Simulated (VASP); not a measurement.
# Zn3Cr (Pm-3m) in VASP: notebook

Zn3Cr is run at these levels: LDA; tasks: single point.

All numbers are computed with VASP 6.6.1; they aren't measurements. Logs are shortened: lines on timing, memory, paths and dates and some standing lists are left out, and cuts for length are marked.

**1. The cell of the first run**

It takes space group Pm-3m (No. 221, cubic). Conventional cell: a = 3.778 Å, b = 3.778 Å, c = 3.778 Å, α = 90.00°, β = 90.00°, γ = 90.00°. Within 3.5 Å of Zn (site symmetry 4/mmm) lie 8 Zn at 2.67 Å and 4 Cr at 2.67 Å. Within 3.5 Å of Cr (site symmetry m-3m) lie 12 Zn at 2.67 Å.

**2. Single point, LDA, collinear spin, ferromagnetic start**

Input file INCAR:

```
SYSTEM = Zn3Cr
ALGO     = Normal         ! electronic algorithm
EDIFF    = 1E-6           ! SCF threshold, eV
ENCUT    = 500            ! plane-wave cutoff, eV
GGA      = CA             ! functional
GGA_COMPAT= .False.      
ISIF     = 2              ! what is computed and relaxed
ISMEAR   = 1              ! smearing method
ISPIN    = 2              ! spin polarisation
LASPH    = .True.         ! aspherical terms in the spheres
LCHARG   = .True.         ! write CHGCAR
LELF     = .True.         ! ELF
LMAXMIX  = 4              ! l up to which the mixer works
LORBIT   = 11             ! projections on sites
LREAL    = .False.        ! projectors in reciprocal space
LVHAR    = .True.       
LWAVE    = .False.        ! write WAVECAR
MAGMOM   = 0 0 0 2.1      ! initial moments
NBANDS   = 36             ! bands
NELM     = 200            ! most SCF steps
PREC     = Accurate       ! precision mode
SIGMA    = 0.1            ! smearing width, eV
```

Input file KPOINTS:

```
k-points
0
Gamma
  6 6 6
  0 0 0
```

Input file POSCAR:

```
Zn3Cr
1.0
    3.7777580000      0.0000000000      0.0000000000
    0.0000000000      3.7777580000      0.0000000000
    0.0000000000      0.0000000000      3.7777580000
Zn Cr
3 1
Direct
    0.0000000000      0.5000000000      0.5000000000
    0.5000000000      0.0000000000      0.5000000000
    0.5000000000      0.5000000000      0.0000000000
    0.0000000000      0.0000000000      0.0000000000
```

Potentials or basis: VASP PAW LDA potentials, release 64 (Zn, Cr_pv).

Command:

```bash
> cat potpaw_LDA.64/Zn/POTCAR potpaw_LDA.64/Cr_pv/POTCAR > POTCAR
> mpirun -np 1 vasp_std > vasp.out
```

OUTCAR:

```text
SYSTEM = Zn3Cr
   EDIFF = 1E-6
   ENCUT = 500
   GGA = CA
   ISIF = 2
   ISMEAR = 1
   ISPIN = 2
   LASPH = .True.
   LORBIT = 11
   LREAL = .False.
   NELM = 200
   PREC = Accurate

 ion  position               nearest neighbor table
   1  0.000  0.500  0.500-   2 2.67   3 2.67   4 2.67   3 2.67   4 2.67   2 2.67   4 2.67   4 2.67
                             2 2.67   3 2.67   3 2.67   2 2.67
   2  0.500  0.000  0.500-   1 2.67   3 2.67   4 2.67   3 2.67   4 2.67   1 2.67   3 2.67   3 2.67
                             1 2.67   4 2.67   4 2.67   1 2.67
   3  0.500  0.500  0.000-   1 2.67   2 2.67   4 2.67   1 2.67   2 2.67   2 2.67   4 2.67   2 2.67
                             1 2.67   4 2.67   1 2.67   4 2.67
   4  0.000  0.000  0.000-   1 2.67   2 2.67   3 2.67   1 2.67   2 2.67   1 2.67   3 2.67   1 2.67
                             2 2.67   3 2.67   2 2.67   3 2.67

  LATTYP: Found a simple cubic cell.
 ALAT       =     3.7777580000

  Lattice vectors:

 A1 = (   3.7777580000,   0.0000000000,   0.0000000000)
 A2 = (   0.0000000000,   3.7777580000,   0.0000000000)
 A3 = (   0.0000000000,   0.0000000000,   3.7777580000)

Analysis of symmetry for initial positions (statically):
=====================================================================
 Subroutine PRICEL returns:
 Original cell was already a primitive cell.

 Routine SETGRP: Setting up the symmetry group for a
 simple cubic supercell.

 Subroutine GETGRP returns: Found 48 space group operations
 (whereof 48 operations were pure point group operations)
 out of a pool of 48 trial point group operations.

The static configuration has the point symmetry O_h .

Analysis of symmetry for dynamics (positions and initial velocities):
=====================================================================
 Subroutine PRICEL returns:
 Original cell was already a primitive cell.

 Routine SETGRP: Setting up the symmetry group for a
 simple cubic supercell.

 Subroutine GETGRP returns: Found 48 space group operations
 (whereof 48 operations were pure point group operations)
 out of a pool of 48 trial point group operations.

The dynamic configuration has the point symmetry O_h .

Analysis of structural, dynamic, and magnetic symmetry:
=====================================================================
 Subroutine PRICEL returns:
 Original cell was already a primitive cell.

 Routine SETGRP: Setting up the symmetry group for a
 simple cubic supercell.

 Subroutine GETGRP returns: Found 48 space group operations
 (whereof 48 operations were pure point group operations)
 out of a pool of 48 trial point group operations.

The overall configuration has the point symmetry O_h .

 Subroutine INISYM returns: Found 48 space group operations
 (whereof 48 operations are pure point group operations),
 and found     1 'primitive' translations

----------------------------------------------------------------------------------------

                                     Primitive cell

  volume of cell :      53.9141

  direct lattice vectors                    reciprocal lattice vectors
     3.777758000  0.000000000  0.000000000     0.264707268  0.000000000  0.000000000
     0.000000000  3.777758000  0.000000000     0.000000000  0.264707268  0.000000000
     0.000000000  0.000000000  3.777758000     0.000000000  0.000000000  0.264707268

  length of vectors
     3.777758000  3.777758000  3.777758000     0.264707268  0.264707268  0.264707268

  position of ions in fractional coordinates (direct lattice)
     0.000000000  0.500000000  0.500000000
     0.500000000  0.000000000  0.500000000
     0.500000000  0.500000000  0.000000000
     0.000000000  0.000000000  0.000000000

  ion indices of the primitive-cell ions
   primitive index   ion index
                 1           1
                 2           2
                 3           3
                 4           4

----------------------------------------------------------------------------------------

 KPOINTS: k-points

Automatic generation of k-mesh.
 Grid dimensions read from file:
 generate k-points for:    6    6    6

 Generating k-lattice:

  Cartesian coordinates                     Fractional coordinates (reciprocal lattice)
     0.044117878  0.000000000  0.000000000     0.166666667  0.000000000  0.000000000
     0.000000000  0.044117878  0.000000000     0.000000000  0.166666667  0.000000000
     0.000000000  0.000000000  0.044117878     0.000000000  0.000000000  0.166666667

  Length of vectors
     0.044117878  0.044117878  0.044117878

  Shift w.r.t. Gamma in fractional coordinates (k-lattice)
     0.000000000  0.000000000  0.000000000

 Subroutine IBZKPT returns following result:
 ===========================================

 Found     20 irreducible k-points:

 Following reciprocal coordinates:
            Coordinates               Weight
  0.000000  0.000000  0.000000      1.000000
  0.166667  0.000000  0.000000      6.000000
  0.333333  0.000000  0.000000      6.000000
  0.500000  0.000000  0.000000      3.000000
  0.166667  0.166667  0.000000     12.000000
  0.333333  0.166667  0.000000     24.000000
[... 12 lines left out ...]
  0.500000  0.500000  0.333333      6.000000
  0.500000  0.500000  0.500000      1.000000
   k-points           NKPTS =     20   k-points in BZ     NKDIM =     20   number of bands    NBANDS=     36
   number of dos      NEDOS =    301   number of ions     NIONS =      4
   total plane-waves  NPLWV =  21952
   dimension x,y,z NGX =    28 NGY =   28 NGZ =   28
   dimension x,y,z NGXF=    56 NGYF=   56 NGZF=   56
   ions per type =               3   1
   NGX,Y,Z   is equivalent  to a cutoff of  12.32, 12.32, 12.32 a.u.
   NGXF,Y,Z  is equivalent  to a cutoff of  24.64, 24.64, 24.64 a.u.
 SYSTEM =  Zn3Cr
   PREC   = accura    normal or accurate (medium, high low for compatibility)
   ISTART =      0    job   : 0-new  1-cont  2-samecut
   ICHARG =      2    charge: 1-file 2-atom 10-const
   ISPIN  =      2    spin polarized calculation?
   LNONCOLLINEAR =      F non collinear calculations
   LSORBIT =      F    spin-orbit coupling
   LASPH  =      T    aspherical Exc in radial PAW
   ENCUT  =  500.0 eV  36.75 Ry    6.06 a.u.   6.89  6.89  6.89*2*pi/ulx,y,z
   NELM   =    200;   NELMIN=  2; NELMDL= -5     # of ELM steps
   EDIFF  = 0.1E-05   stopping-criterion for ELM
   LREAL  =      F    real-space projection
   EDIFFG = 0.1E-04   stopping-criterion for IOM
   NSW    =      0    number of steps for IOM
   IBRION =     -1    ionic relax: 0-MD 1-quasi-New 2-CG
   NFREE  =      0    steps in history (QN), initial steepest desc. (CG)
   ISIF   =      2    stress and relaxation
   ISYM   =      2    0-nonsym 1-usesym 2-fastsym
   POTIM  = 0.5000    time-step for ionic-motion
   TEBEG  =    0.0;   TEEND  =   0.0 temperature during run
   PSTRESS=    0.0 pullay stress
   NELECT =      48.0000    total number of electrons
   NUPDOWN=      -1.0000    fix difference up-down
   EMIN   =  10.00;   EMAX   =-10.00  energy-range for DOS
   EFERMI =   0.00;   METHOD = LEGACY
   ISMEAR =     1;   SIGMA  =   0.10  broadening in eV -4-tet -1-fermi 0-gaus
   EFERMI_NEDOS =   21; number of points for ismear=-14 and -15
   IALGO  =     38    algorithm
   IMIX   =      4    mixing-type and parameters
     AMIX     =   0.40;   BMIX     =  1.00
     AMIX_MAG =   1.60;   BMIX_MAG =  1.00
  volume/ion in A,a.u.               =      13.48        90.96
  Fermi-wavevector in a.u.,A,eV,Ry     =   1.574905  2.976139 33.746893  2.480327
  Thomas-Fermi vector in A             =   2.675969
   LORBIT       =     11    0 simple, 1 ext, 2 COOP (PROOUT), +10 PAW based schemes
   GGA     = CA    functional components
   LHFCALC =     F    Hartree Fock is set to
   AEXX    =    0.0000 exact exchange contribution
   IVDW    =     0    specifies the selected vdW correction
   LEPSILON=     F    determine dielectric tensor
   LRPA    =     F    only Hartree local field effects (RPA)
 spin polarized calculation
 Methfessel and Paxton  Order N= 1 SIGMA  =   0.10
  energy-cutoff  :      500.00
  volume of cell :       53.91
 maximum number of plane-waves:      1406
 NGX is ok and might be reduce to    28

 number of electron      48.0000047 magnetization       0.0698756

 Free energy of the ion-electron system (eV)
  ---------------------------------------------------
  ext. energy  EPLUGINS =         0.00000000
  ---------------------------------------------------
  free energy    TOTEN  =       -15.75493864 eV

  energy without entropy =      -15.75533028  energy(sigma->0) =      -15.75506919

 E-fermi :   4.6476     XC(G=0): -12.6824

 val. band max:        4.6208154112   @ k =   0.1667   0.1667   0.0000
 cond. band min:       4.6894708571   @ k =   0.1667   0.1667   0.0000
 fundamental gap:      0.0686554460
 Fermi energy:         4.6476149637

 spin component 1

 k-point     1 :       0.0000    0.0000    0.0000
  band No.  band energies     occupation
      1     -37.8746      1.00000
      2     -37.8746      1.00000
      3     -37.8746      1.00000
      4      -5.5362      1.00000
      5      -3.6423      1.00000
      6      -3.3942      1.00000
[... 769 lines left out ...]
     35      21.4748      0.00000
     36      21.6735      0.00000
 Fermi energy:         4.6476149637

 spin component 2

 k-point     1 :       0.0000    0.0000    0.0000
  band No.  band energies     occupation
      1     -37.7988      1.00000
      2     -37.7988      1.00000
      3     -37.7988      1.00000
      4      -5.5373      1.00000
      5      -3.6429      1.00000
      6      -3.3945      1.00000
[... 769 lines left out ...]
     35      21.4750      0.00000
     36      21.6678      0.00000

------------------------ aborting loop because EDIFF is reached ----------------------------------------

  FORCE on cell =-STRESS in cart. coord.  units (eV):
  Direction    XX          YY          ZZ          XY          YZ          ZX
  --------------------------------------------------------------------------------------
  -------------------------------------------------------------------------------------
  Total       -3.8435958     -3.8435958     -3.8435958      0.0000000      0.0000000      0.0000000
  in kB     -114.2209819   -114.2209819   -114.2209819      0.0000000      0.0000000      0.0000000
  external PRESSURE =    -114.2209819 kB  Pullay stress =       0.0000000 kB

 VOLUME and BASIS-vectors are now :
 -----------------------------------------------------------------------------
  energy-cutoff  :      500.00
  volume of cell :       53.91
      direct lattice vectors                 reciprocal lattice vectors
     3.777758000  0.000000000  0.000000000     0.264707268  0.000000000  0.000000000
     0.000000000  3.777758000  0.000000000     0.000000000  0.264707268  0.000000000
     0.000000000  0.000000000  3.777758000     0.000000000  0.000000000  0.264707268

 POSITION                                       TOTAL-FORCE (eV/Angst)
 -----------------------------------------------------------------------------------
      0.00000      1.88888      1.88888         0.000000      0.000000      0.000000
      1.88888      0.00000      1.88888         0.000000      0.000000      0.000000
      1.88888      1.88888      0.00000         0.000000      0.000000      0.000000
      0.00000      0.00000      0.00000         0.000000      0.000000      0.000000
 -----------------------------------------------------------------------------------
    total drift:                                0.000000      0.000000      0.000000

  FREE ENERGIE OF THE ION-ELECTRON SYSTEM (eV)
  ---------------------------------------------------
  free  energy   TOTEN  =       -15.7549386390 eV

  energy  without entropy=      -15.7553302818  energy(sigma->0) =      -15.75506919

 total charge

# of ion       s       p       d       tot
------------------------------------------
    1        0.628   0.556   9.725  10.910
    2        0.628   0.556   9.725  10.910
    3        0.628   0.556   9.725  10.910
    4        0.252   6.219   4.226  10.697
--------------------------------------------------
tot          2.136   7.887  33.402  43.426

 magnetization (x)

# of ion       s       p       d       tot
------------------------------------------
    1       -0.001  -0.002   0.000  -0.003
    2       -0.001  -0.002   0.000  -0.003
    3       -0.001  -0.002   0.000  -0.003
    4        0.000  -0.000   0.082   0.082
--------------------------------------------------
tot         -0.004  -0.006   0.084   0.074
```

Run time: 1.7 min. Hardware: 1 thread of Intel Xeon 8481C, shared host; peak memory 0.18 GiB.

What came out:

```yaml
Free_energy: -15.7549 eV
Pressure: -11.4 GPa
Net_moment: 0.07 μB per cell
Site_moments: Zn -0.00; Cr +0.08 μB
Valence_electrons_inside_the_program's_atomic_spheres: Zn 10.91; Cr 10.70
```

Caveat: the cell stands under tension; an empty level that is flat over the whole mesh can mark a ghost state of the potentials, or a narrow d or f band.

**3. Single point, LDA, collinear spin, ferromagnetic start**

Input file INCAR:

```
  ALGO = Normal
  EDIFF = 1E-6
  ENCUT = 500
  GGA_COMPAT = F
  ISIF = 2
  ISMEAR = 1
  ISPIN = 2
  LASPH = T
  LCHARG = T
  LELF = T
  LMAXMIX = 4
  LORBIT = 11
  LREAL = F
  LVHAR = T
  LWAVE = F
  MAGMOM = 0 0 0 2.1
  NBANDS = 36
  NELM = 200
  PREC = Accurate
  SIGMA = 0.1
```

Input file KPOINTS:

```
k-points
0
Gamma
  6 6 6
```

POSCAR is that of step 2.

Potentials or basis: VASP PAW LDA potentials, release 64 (Zn, Cr_pv).

Command:

```bash
> cat potpaw_LDA.64/Zn/POTCAR potpaw_LDA.64/Cr_pv/POTCAR > POTCAR
> mpirun -np 1 vasp_std > vasp.out
```

Run time: 95 s. Hardware: 1 thread of Intel Xeon 8481C, shared host; peak memory 0.18 GiB.

Results (log left out):

* Free energy: -15.7549 eV
* Pressure: -11.4 GPa
* Net moment: 0.07 μB per cell
* Site moments: Zn -0.00; Cr +0.08 μB
* Valence electrons inside the program's atomic spheres: Zn 10.91; Cr 10.70

Levels at points of the mesh, in eV from the Fermi level:
Spin up:
```csv
k point,band 22,band 23,band 24,band 25,band 26,band 27
"(0.00, 0.00, 0.00)",-0.08,-0.08,-0.08,0.21,0.21,0.21
"(0.50, 0.00, 0.00)",-1.18,-1.18,0.17,0.19,4.18,4.18
"(0.50, 0.50, 0.00)",-3.67,-0.74,-0.74,0.17,0.72,1.03
"(0.50, 0.50, 0.50)",-2.63,-1.91,-1.91,-1.91,0.34,0.34
```
Spin down:
```csv
k point,band 22,band 23,band 24,band 25,band 26,band 27
"(0.00, 0.00, 0.00)",-0.08,-0.08,-0.08,0.28,0.28,0.28
"(0.50, 0.00, 0.00)",-1.13,-1.13,0.22,0.26,4.18,4.18
"(0.50, 0.50, 0.00)",-3.66,-0.68,-0.68,0.22,0.77,1.09
"(0.50, 0.50, 0.50)",-2.61,-1.91,-1.91,-1.91,0.39,0.39
```

Caveat: the cell stands under tension; an empty level that is flat over the whole mesh can mark a ghost state of the potentials, or a narrow d or f band.
